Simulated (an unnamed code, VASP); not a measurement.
B5P: VASP beside the unnamed code

INCAR

```
PREC     = Accurate       # precision mode
ENCUT    = 500            # plane-wave cutoff, eV
EDIFF    = 1E-7           # SCF threshold, eV
ISMEAR   = 0              # smearing method
SIGMA    = 0.2            # smearing width, eV
LREAL    = False          # projectors in reciprocal space
LASPH    = True           # aspherical terms in the spheres
NELM     = 120            # most SCF steps
ALGO     = Normal         # electronic algorithm
ISIF     = 3              # what is computed and relaxed
LWAVE    = False          # write WAVECAR
LCHARG   = False          # write CHGCAR
GGA      = PE             # functional
IBRION   = 2              # ionic algorithm
NSW      = 36             # ionic steps
EDIFFG   = -0.08          # ionic threshold
GGA_COMPAT= False        
NELMIN   = 4
```

File KPOINTS:

```
Automatic mesh
0
Gamma
  4 4 4
```

File POSCAR:

```
B5P
1.0
    3.7000000000      0.0000000000      0.0000000000
    0.0000000000      3.7000000000      0.0000000000
    0.0000000000      0.0000000000      4.4000000000
B P
5 1
Direct
    0.5000000000      0.5000000000      0.2200000000
    0.5000000000      0.2100000000      0.4500000000
    0.2100000000      0.5000000000      0.4500000000
    0.5000000000      0.7900000000      0.4500000000
    0.7900000000      0.5000000000      0.4500000000
    0.5000000000      0.5000000000      0.7900000000
```

Input for the unnamed code:

```yaml
crystal:
  lattice:
    - [3.7, 0.0, 0.0]
    - [0.0, 3.7, 0.0]
    - [0.0, 0.0, 4.4]
  atoms:
    - { symbol: B, position: [0.5, 0.5, 0.22] }
    - { symbol: B, position: [0.5, 0.21, 0.45] }
    - { symbol: B, position: [0.21, 0.5, 0.45] }
    - { symbol: B, position: [0.5, 0.79, 0.45] }
    - { symbol: B, position: [0.79, 0.5, 0.45] }
    - { symbol: P, position: [0.5, 0.5, 0.79] }
basis:
  ecutwfc: 420
kpoints:
  mp_grid: { grid: [4, 4, 4] }
hamiltonian:
  xc: pbe
scf:
  occupations: { method: gaussian, width: 0.2 }
  lower_state_search: "off"
output:
  forces: true
  stress: true
  eigenvalues: true
relax:
  adjacent_minimum: "off"
  f_tol: 0.08
  max_steps: 16
  cell: { stress_tol: 0.8 }
```

Alike in both runs: task relaxation of cell and atoms; functional PBE; k mesh 4 × 4 × 4; occupations gaussian, width 0.2 eV; no spin polarisation.

```csv
,VASP,unnamed code
version,VASP 6.6.1,unnamed code
potentials or method,"VASP PAW PBE potentials, release 64 (B, P), cutoff 500 eV","scalar-relativistic, plane waves, PAW"
valence electrons in the cell,20,20
```

|  | VASP | unnamed code | unnamed code less VASP |
| --- | --- | --- | --- |
| gap on the k mesh at the Fermi level, each at its own relaxed structure (eV) | 0.87 | 0.88 | +0.010 |
| relaxed volume (Å³/atom) | 13.48 | 13.48 | -0.007 |
| relaxed length of the cell vector where the two differ most in proportion (Å) | 4.280 | 4.278 | -0.0019 |

The k mesh is coarse, so the values compare programs but aren't converged. Noted on VASP's run: the volume moved by over 15 %.

How long it took:

|  | VASP | unnamed code |
| --- | --- | --- |
| wall time | not given | 29 s |
| run on | 1 core | 1 thread |
| processor | Intel Xeon 8259CL | Intel Xeon at 2.5 GHz (Skylake/Cascade Lake) |
| launch command | `mpirun -np 1 vasp_std > vasp.out` | `dft run input.yaml --threads 1 --pin off --max-ram 2560MiB --backend cpu --events-out ev --progress --plain --runs-dir out` |

Each time is that of a single run on a shared host, so it is rough. The unnamed code's time covers its whole relaxation, of 9 steps. The unnamed code was a development build. These times show the scale of the cost.
